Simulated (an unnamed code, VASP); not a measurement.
CdTe: VASP beside the unnamed code

Contents of POSCAR:

```
CdTe
1.0
    0.0000000000      3.1197940000      3.1197940000
    3.1197940000      0.0000000000      3.1197940000
    3.1197940000      3.1197940000      0.0000000000
Te Cd
1 1
Direct
    0.5000000000      0.5000000000      0.5000000000
    0.0000000000      0.0000000000      0.0000000000
```

The input INCAR.step1:

```
SYSTEM = CdTe
PREC = Accurate
ENCUT = 550
ISMEAR = -1
SIGMA = 0.1
LREAL = .False.
LASPH = .True.
NELM = 120
NBANDS = 16
GGA = PE
ALGO = Normal
EDIFF = 1E-5
LWAVE = .True.
LCHARG = .False.
GGA_COMPAT = .False.
```

Contents of INCAR.step2:

```
SYSTEM = CdTe
PREC = Accurate
ENCUT = 550
EDIFF = 1E-6
ISMEAR = -1
SIGMA = 0.1
LREAL = .False.
LASPH = .True.
NELM = 120
ALGO = Normal
ISIF = 2
LWAVE = .False.
LCHARG = .False.
METAGGA = R2SCAN
LMIXTAU = .True.
NBANDS = 16
ISTART = 1
GGA_COMPAT = .False.
```

The input KPOINTS:

```
Automatic mesh
0
Gamma
  9 9 9
  0 0 0
```

Input for the unnamed code:

```yaml
crystal:
  lattice:
    - [0.0, 3.119794, 3.119794]
    - [3.119794, 0.0, 3.119794]
    - [3.119794, 3.119794, 0.0]
  atoms:
    - { symbol: Te, position: [0.5, 0.5, 0.5] }
    - { symbol: Cd, position: [0.0, 0.0, 0.0] }
  symmetry: { tolerance: 0.0003 }
kpoints:
  mp_grid: { grid: [9, 9, 9], shift: [0, 0, 0] }
  band_path:
    path:
      - [0.0, 0.0, 0.0]
      - [0.5, 0.0, 0.5]
      - [0.625, 0.25, 0.625]
      - [0.375, 0.375, 0.75]
      - [0.0, 0.0, 0.0]
      - [0.5, 0.5, 0.5]
      - [0.5, 0.25, 0.75]
      - [0.5, 0.0, 0.5]
    npoints: 8
magnetization:
  spin_polarized: false
scf:
  occupations: { method: fermi_dirac }
  lower_state_search: "off"
  max_iter: 200
hamiltonian:
  pseudopotentials: { kind: paw }
  xc: r2scan
basis:
  ecutwfc: 500
  fft_grid_basis: typed
output:
  forces: true
  stress: true
  eigenvalues: true
  bader: true
  populations: true
  elf: true
  write_potential: true
  volumetric_format: npy
  dos:
    e_range: [-12, 8]
    de: 0.05
    projected: { site_lists: { Cd: [Cd], Te: [Te] } }
checkpoint:
  read: saved_state
```

Alike in both runs: task single point; functional r2SCAN; k mesh 9 × 9 × 9; no spin polarisation.

|  | VASP | unnamed code |
| --- | --- | --- |
| version | VASP 6.6.1 | unnamed code |
| potentials or method | VASP PAW PBE potentials, release 64 (Te, Cd) | PAW plane waves |
| plane-wave cutoff (eV) | 550 | 500 |
| occupations | fermi-dirac, width 0.1 eV | fermi-dirac |
| valence electrons in the cell | 18 | 36 |

VASP gave:

```
pressure (GPa) : -3.2
```

Problem. What did the unnamed code give for the same quantities?

Solution. Pressure (GPa): -3.4.

VASP's potentials were made for PBE, not for r2SCAN. VASP's potentials hold 18 valence electrons a cell and the unnamed code's 36, so a difference there can come from the potentials and not from the codes.

Spin-orbit coupling is off throughout.
